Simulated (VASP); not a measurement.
# ScGa5S (P4/mmm) in VASP: further runs

ScGa5S is run at these levels: PBE; tasks: relaxation of cell and atoms, single point.

Program: VASP 6.6.1. These are calculated values, not measurements. Logs are shortened: lines on timing, memory, paths and dates and some standing lists are left out, and cuts for length are marked.

**1. The cell of the first run**

The structure is tetragonal, space group P4/mmm (No. 123). Conventional cell: a = 4.059 Å, b = 4.059 Å, c = 7.274 Å, α = 90.00°, β = 90.00°, γ = 90.00°. Within 3.8 Å of Sc (site symmetry 4/mmm) lie 12 Ga at 2.87 to 2.98 Å. Ga (site symmetry 4/mmm) has 4 Sc at 2.87 Å and 8 Ga at 2.98 Å and 2 S at 3.64 Å within 3.8 Å. Ga (site symmetry 2mm) has 2 S at 2.50 Å and 7 Ga at 2.87 to 2.98 Å and 2 Sc at 2.98 Å within 3.3 Å. S (site symmetry 4/mmm) has 8 Ga at 2.50 Å within 3.3 Å.

The cell was generated, and may not be a known phase.

**2. Relaxation of cell and atoms, PBE**

Input file INCAR:

```
SYSTEM = ScGa5S
PREC = Accurate
ENCUT = 600
EDIFF = 1E-6
ISMEAR = 0
SIGMA = 0.2
LREAL = .False.
LASPH = .True.
NELM = 60
ALGO = Normal
ISIF = 3
LWAVE = .False.
LCHARG = .False.
GGA = PE
IBRION = 2
NSW = 36
EDIFFG = -0.08
```

Input file KPOINTS:

```
regular mesh
0
Gamma
  4 4 3
  0 0 0
```

Input file POSCAR:

```
ScGa5S
1.0
    4.0591770000      0.0000000000      0.0000000000
    0.0000000000      4.0591770000      0.0000000000
    0.0000000000      0.0000000000      7.2735063400
Sc Ga S
1 5 1
Direct
    0.0000000000      0.0000000000      0.0000000000
    0.5000000000      0.5000000000      0.0000000000
    0.5000000000      0.0000000000      0.7003319900
    0.0000000000      0.5000000000      0.7003319900
    0.5000000000      0.0000000000      0.2996680100
    0.0000000000      0.5000000000      0.2996680100
    0.5000000000      0.5000000000      0.5000000000
```

Potentials or basis: VASP PAW PBE potentials, release 64 (Sc_sv, Ga_d, S).

On the command line:

```sh
> cat potpaw_PBE.64/Sc_sv/POTCAR potpaw_PBE.64/Ga_d/POTCAR potpaw_PBE.64/S/POTCAR > POTCAR
> mpirun -np 1 vasp_std > vasp.out
```

OUTCAR:

```text
SYSTEM = ScGa5S
   PREC = Accurate
   ENCUT = 600
   EDIFF = 1E-6
   ISMEAR = 0
   LREAL = .False.
   LASPH = .True.
   NELM = 60
   ISIF = 3
   GGA = PE
   IBRION = 2
   NSW = 36
   EDIFFG = -0.08

 ion  position               nearest neighbor table
   1  0.000  0.000  0.000-   2 2.87   2 2.87   2 2.87   2 2.87   6 2.98   3 2.98   4 2.98   6 2.98
                             4 2.98   3 2.98   5 2.98   5 2.98
   2  0.500  0.500  0.000-   1 2.87   1 2.87   1 2.87   1 2.87
   3  0.500  0.000  0.700-   7 2.50   7 2.50   4 2.87   4 2.87   4 2.87   4 2.87   5 2.91   1 2.98
                             1 2.98
   4  0.000  0.500  0.700-   7 2.50   7 2.50   3 2.87   3 2.87   3 2.87   3 2.87   6 2.91   1 2.98
                             1 2.98
   5  0.500  0.000  0.300-   7 2.50   7 2.50   6 2.87   6 2.87   6 2.87   6 2.87   3 2.91   1 2.98
                             1 2.98
   6  0.000  0.500  0.300-   7 2.50   7 2.50   5 2.87   5 2.87   5 2.87   5 2.87   4 2.91   1 2.98
                             1 2.98
   7  0.500  0.500  0.500-   3 2.50   4 2.50   5 2.50   6 2.50   3 2.50   5 2.50   4 2.50   6 2.50

  LATTYP: Found a simple tetragonal cell.
 ALAT       =     4.0591770000
 C/A-ratio  =     1.7918672529

  Lattice vectors:

 A1 = (   4.0591770000,   0.0000000000,   0.0000000000)
 A2 = (   0.0000000000,   4.0591770000,   0.0000000000)
 A3 = (   0.0000000000,   0.0000000000,   7.2735063400)

Analysis of symmetry for initial positions (statically):
=====================================================================
 Subroutine PRICEL returns:
 Original cell was already a primitive cell.

 Routine SETGRP: Setting up the symmetry group for a
 simple tetragonal supercell.

 Subroutine GETGRP returns: Found 16 space group operations
 (whereof 16 operations were pure point group operations)
 out of a pool of 16 trial point group operations.

The static configuration has the point symmetry D_4h.

Analysis of symmetry for dynamics (positions and initial velocities):
=====================================================================
 Subroutine PRICEL returns:
 Original cell was already a primitive cell.

 Routine SETGRP: Setting up the symmetry group for a
 simple tetragonal supercell.

 Subroutine GETGRP returns: Found 16 space group operations
 (whereof 16 operations were pure point group operations)
 out of a pool of 16 trial point group operations.

The dynamic configuration has the point symmetry D_4h.

 Subroutine INISYM returns: Found 16 space group operations
 (whereof 16 operations are pure point group operations),
 and found     1 'primitive' translations

----------------------------------------------------------------------------------------

                                     Primitive cell

  volume of cell :     119.8450

  direct lattice vectors                    reciprocal lattice vectors
     4.059177000  0.000000000  0.000000000     0.246355357  0.000000000  0.000000000
     0.000000000  4.059177000  0.000000000     0.000000000  0.246355357  0.000000000
     0.000000000  0.000000000  7.273506340     0.000000000  0.000000000  0.137485272

  length of vectors
     4.059177000  4.059177000  7.273506340     0.246355357  0.246355357  0.137485272

  position of ions in fractional coordinates (direct lattice)
     0.000000000  0.000000000  0.000000000
     0.500000000  0.500000000  0.000000000
     0.500000000  0.000000000  0.700331990
     0.000000000  0.500000000  0.700331990
     0.500000000  0.000000000  0.299668010
     0.000000000  0.500000000  0.299668010
     0.500000000  0.500000000  0.500000000

  ion indices of the primitive-cell ions
   primitive index   ion index
                 1           1
                 2           2
                 3           3
                 4           4
                 5           5
                 6           6
                 7           7

----------------------------------------------------------------------------------------

 KPOINTS: regular mesh

Automatic generation of k-mesh.
 Grid dimensions read from file:
 generate k-points for:    4    4    3

 Generating k-lattice:

  Cartesian coordinates                     Fractional coordinates (reciprocal lattice)
     0.061588839  0.000000000  0.000000000     0.250000000  0.000000000  0.000000000
     0.000000000  0.061588839  0.000000000     0.000000000  0.250000000  0.000000000
     0.000000000  0.000000000  0.045828424     0.000000000  0.000000000  0.333333333

  Length of vectors
     0.061588839  0.061588839  0.045828424

  Shift w.r.t. Gamma in fractional coordinates (k-lattice)
     0.000000000  0.000000000  0.000000000

 Subroutine IBZKPT returns following result:
 ===========================================

 Found     12 irreducible k-points:

 Following reciprocal coordinates:
            Coordinates               Weight
  0.000000  0.000000  0.000000      1.000000
  0.250000  0.000000  0.000000      4.000000
  0.500000  0.000000  0.000000      2.000000
  0.250000  0.250000  0.000000      4.000000
  0.500000  0.250000  0.000000      4.000000
  0.500000  0.500000  0.000000      1.000000
  0.000000  0.000000  0.333333      2.000000
  0.250000  0.000000  0.333333      8.000000
  0.500000  0.000000  0.333333      4.000000
  0.250000  0.250000  0.333333      8.000000
  0.500000  0.250000  0.333333      8.000000
  0.500000  0.500000  0.333333      2.000000
   k-points           NKPTS =     12   k-points in BZ     NKDIM =     12   number of bands    NBANDS=     49
   number of dos      NEDOS =    301   number of ions     NIONS =      7
   total plane-waves  NPLWV =  61440
   dimension x,y,z NGX =    32 NGY =   32 NGZ =   60
   dimension x,y,z NGXF=    64 NGYF=   64 NGZF=  120
   ions per type =               1   5   1
   NGX,Y,Z   is equivalent  to a cutoff of  13.11, 13.11, 13.71 a.u.
   NGXF,Y,Z  is equivalent  to a cutoff of  26.21, 26.21, 27.43 a.u.
 SYSTEM =  ScGa5S
   PREC   = accura    normal or accurate (medium, high low for compatibility)
   ISTART =      0    job   : 0-new  1-cont  2-samecut
   ICHARG =      2    charge: 1-file 2-atom 10-const
   ISPIN  =      1    spin polarized calculation?
   LNONCOLLINEAR =      F non collinear calculations
   LSORBIT =      F    spin-orbit coupling
   LASPH  =      T    aspherical Exc in radial PAW
   ENCUT  =  600.0 eV  44.10 Ry    6.64 a.u.   8.11  8.11 14.53*2*pi/ulx,y,z
   NELM   =     60;   NELMIN=  2; NELMDL= -5     # of ELM steps
   EDIFF  = 0.1E-05   stopping-criterion for ELM
   LREAL  =      F    real-space projection
   EDIFFG = -.8E-01   stopping-criterion for IOM
   NSW    =     36    number of steps for IOM
   IBRION =      2    ionic relax: 0-MD 1-quasi-New 2-CG
   NFREE  =      1    steps in history (QN), initial steepest desc. (CG)
   ISIF   =      3    stress and relaxation
   ISYM   =      2    0-nonsym 1-usesym 2-fastsym
   POTIM  = 0.5000    time-step for ionic-motion
   TEBEG  =    0.0;   TEEND  =   0.0 temperature during run
   PSTRESS=    0.0 pullay stress
   NELECT =      82.0000    total number of electrons
   NUPDOWN=      -1.0000    fix difference up-down
   EMIN   =  10.00;   EMAX   =-10.00  energy-range for DOS
   EFERMI =   0.00;   METHOD = LEGACY
   ISMEAR =     0;   SIGMA  =   0.20  broadening in eV -4-tet -1-fermi 0-gaus
   EFERMI_NEDOS =   21; number of points for ismear=-14 and -15
   IALGO  =     38    algorithm
   IMIX   =      4    mixing-type and parameters
     AMIX     =   0.40;   BMIX     =  1.00
     AMIX_MAG =   1.60;   BMIX_MAG =  1.00
  volume/ion in A,a.u.               =      17.12       115.54
  Fermi-wavevector in a.u.,A,eV,Ry     =   1.442579  2.726078 28.314177  2.081033
  Thomas-Fermi vector in A             =   2.561083
   LORBIT       =      0    0 simple, 1 ext, 2 COOP (PROOUT), +10 PAW based schemes
   GGA     = PE    functional components
   LHFCALC =     F    Hartree Fock is set to
   AEXX    =    0.0000 exact exchange contribution
   IVDW    =     0    specifies the selected vdW correction
   LEPSILON=     F    determine dielectric tensor
   LRPA    =     F    only Hartree local field effects (RPA)
 conjugate gradient relaxation of ions
 non-spin polarized calculation
 Gauss-broadening in eV      SIGMA  =   0.20
  energy-cutoff  :      600.00
  volume of cell :      119.84
 maximum number of plane-waves:      4048
   NGX = 17   NGY = 17   NGZ = 29

--------------------------------------- Ionic step        1  -------------------------------------------

 number of electron      82.0000055 magnetization

 Free energy of the ion-electron system (eV)
  ---------------------------------------------------
  ext. energy  EPLUGINS =         0.00000000
  ---------------------------------------------------
  free energy    TOTEN  =       -25.41311578 eV

  energy without entropy =      -25.33132701  energy(sigma->0) =      -25.37222139

------------------------ aborting loop because EDIFF is reached ----------------------------------------

  FORCE on cell =-STRESS in cart. coord.  units (eV):
  Direction    XX          YY          ZZ          XY          YZ          ZX
  --------------------------------------------------------------------------------------
  -------------------------------------------------------------------------------------
  Total        5.5648615      5.5648615      8.2301737      0.0000000      0.0000000      0.0000000
  in kB       74.3952388     74.3952388    110.0271297      0.0000000      0.0000000      0.0000000
  external PRESSURE =      86.2725358 kB  Pullay stress =       0.0000000 kB
[... 190 lines left out ...]
  energy  without entropy=      -26.5062631591  energy(sigma->0) =      -26.53680675

--------------------------------------- Ionic step        6  -------------------------------------------

 number of electron      82.0000043 magnetization

 Free energy of the ion-electron system (eV)
  ---------------------------------------------------
  ext. energy  EPLUGINS =         0.00000000
  ---------------------------------------------------
  free energy    TOTEN  =       -26.60437206 eV

  energy without entropy =      -26.54440516  energy(sigma->0) =      -26.57438861

 E-fermi :   5.5601     XC(G=0): -10.7416

 val. band max:        5.4882358650   @ k =   0.0000   0.0000   0.3333
 cond. band min:       5.6011292798   @ k =   0.2500   0.0000   0.3333
 fundamental gap:      0.1128934149
 Fermi energy:         5.5601037706

 k-point     1 :       0.0000    0.0000    0.0000
  band No.  band energies     occupation
      1     -43.8888      2.00000
      2     -22.5804      2.00000
      3     -22.5562      2.00000
      4     -22.5562      2.00000
      5      -9.5837      2.00000
      6      -9.5762      2.00000
[... 647 lines left out ...]
  FREE ENERGIE OF THE ION-ELECTRON SYSTEM (eV)
  ---------------------------------------------------
  free  energy   TOTEN  =       -26.6043720580 eV

  energy  without entropy=      -26.5444051624  energy(sigma->0) =      -26.57438861

 reached required accuracy - stopping structural energy minimisation
```

Run time: 5.6 min. Hardware: 1 thread of Intel Xeon Platinum 8375C at 2.90GHz (Ice Lake), shared host; peak memory 0.29 GiB.

What came out:

```yaml
Free_energy: -26.6044 eV
Relaxed_volume: 19.00 Å³/atom
Relaxed_cell: a = 4.059 Å, b = 4.059 Å, c = 8.072 Å, α = 90.00°, β = 90.00°, γ = 90.00°
Space_group_after_relaxing_to_0.1_Å: P4/mmm (No. 123)
Energy_gained_by_relaxing: 170.2 meV/atom
Ionic_steps: 6
Pressure_after_relaxing: -0.1 GPa
Largest_force_after_relaxing: 0.025 eV/Å
Band_gap_on_the_k_mesh: zero (bands 41 and 42 overlap by 1.04 eV)
```

Forces in eV/Å, atoms in the order of the input:
```
Sc   0.000  0.000  0.000
Ga   0.000  0.000  0.000
Ga   0.000  0.000 -0.025
Ga   0.000  0.000 -0.025
Ga   0.000  0.000  0.025
Ga   0.000  0.000  0.025
S    0.000  0.000  0.000
```

Stress tensor (GPa, compression positive):
```
 0.02  0.00  0.00
 0.00  0.02  0.00
 0.00  0.00 -0.21
```

The path:
```
step  energy change (eV)  largest force (eV/Å)  pressure (GPa)  volume (Å³)
   1              0.0000                1.6780            8.63       119.84
   2             -0.7605                0.8060           -1.24       136.54
   3             -0.7731                0.7198           -2.17       139.03
   4             -0.9539                0.5525           -1.38       135.97
   5             -1.1542                0.1398            1.88       128.69
   6             -1.1913                0.0255           -0.05       133.02
```

Final structure:
```
Sc Ga S
1.0
     4.05945    0.00000    0.00000
     0.00000    4.05945    0.00000
     0.00000    0.00000    8.07230
Sc Ga S
1 5 1
Direct
  0.00000 0.00000 0.00000
  0.50000 0.50000 0.00000
  0.50000 0.00000 0.73839
  0.00000 0.50000 0.73839
  0.50000 0.00000 0.26161
  0.00000 0.50000 0.26161
  0.50000 0.50000 0.50000
```

Caveat: the k points lie up to 0.39 Å⁻¹ apart in the final cell, too coarse for converged energies and pressures of a metal.

**3. Single point, PBE**

This run uses another cell than the first one, of 19.88 Å³/atom.

Input file INCAR:

```
SYSTEM = ScGa5S
  ALGO = Normal
  EDIFF = 1E-6
  ENCUT = 520
  GGA = PE
  ISIF = 2
  ISMEAR = 0
  LASPH = .TRUE.
  LCHARG = .TRUE.
  LELF = .TRUE.
  LREAL = .FALSE.
  LVHAR = .TRUE.
  LWAVE = .FALSE.
  NBANDS = 50
  NELM = 60
  PREC = Accurate
  SIGMA = 0.1
```

Input file KPOINTS:

```
k-points
0
G
  8 8 4
  0 0 0
```

Input file POSCAR:

```
ScGa5S
1.0
    3.6806410778      0.0000000000      0.0000000000
    0.0000000000      3.6806410778      0.0000000000
    0.0000000000      0.0000000000     10.2731973996
Sc Ga S
1 5 1
Direct
    0.0000000000      0.0000000000      0.0000000000
    0.0000000000      0.0000000000      0.5000000000
    0.0000000000      0.5000000000      0.2831521231
    0.0000000000      0.5000000000      0.7168478769
    0.5000000000      0.0000000000      0.7168478769
    0.5000000000      0.0000000000      0.2831521231
    0.5000000000      0.5000000000      0.0000000000
```

Potentials or basis: VASP PAW PBE potentials, release 64 (Sc_sv, Ga_d, S).

On the command line:

```sh
> cat potpaw_PBE.64/Sc_sv/POTCAR potpaw_PBE.64/Ga_d/POTCAR potpaw_PBE.64/S/POTCAR > POTCAR
> mpirun -np 1 vasp_std > vasp.out
```

Run time: 6.8 min. Hardware: 1 thread of Intel Xeon Platinum 8375C at 2.90GHz (Ice Lake), shared host; peak memory 0.4 GiB.

The run converged. Its results:

- Free energy: -27.2145 eV
- Pressure: 0.1 GPa
- Band gap on the k mesh: zero (bands 41 and 42 overlap by 3.13 eV)

Stress tensor (GPa, compression positive):
```
0.19 0.00 0.00
0.00 0.19 0.00
0.00 0.00 0.04
```

Levels at points of the mesh, in eV from the Fermi level:
| k point | band 39 | band 40 | band 41 | band 42 | band 43 | band 44 |
| --- | --- | --- | --- | --- | --- | --- |
| (0.00, 0.00, 0.00) | 0.23 | 0.23 | 0.28 | 0.28 | 0.46 | 0.92 |
| (0.50, 0.00, 0.00) | -1.51 | -0.51 | 1.40 | 1.47 | 1.94 | 2.07 |
| (0.50, 0.50, 0.00) | -3.88 | -3.06 | -1.43 | -1.37 | -0.07 | -0.07 |
| (0.00, 0.00, 0.50) | -0.10 | -0.10 | 0.84 | 0.84 | 0.92 | 1.12 |
| (0.50, 0.00, 0.50) | -0.45 | -0.40 | 1.21 | 1.43 | 2.05 | 2.11 |
| (0.50, 0.50, 0.50) | -3.51 | -2.87 | -1.61 | -1.18 | -1.18 | -0.96 |

(Continued in part 2 of 2.)

The gap in the log of VASP goes by the Fermi energy; the results here count the filled bands.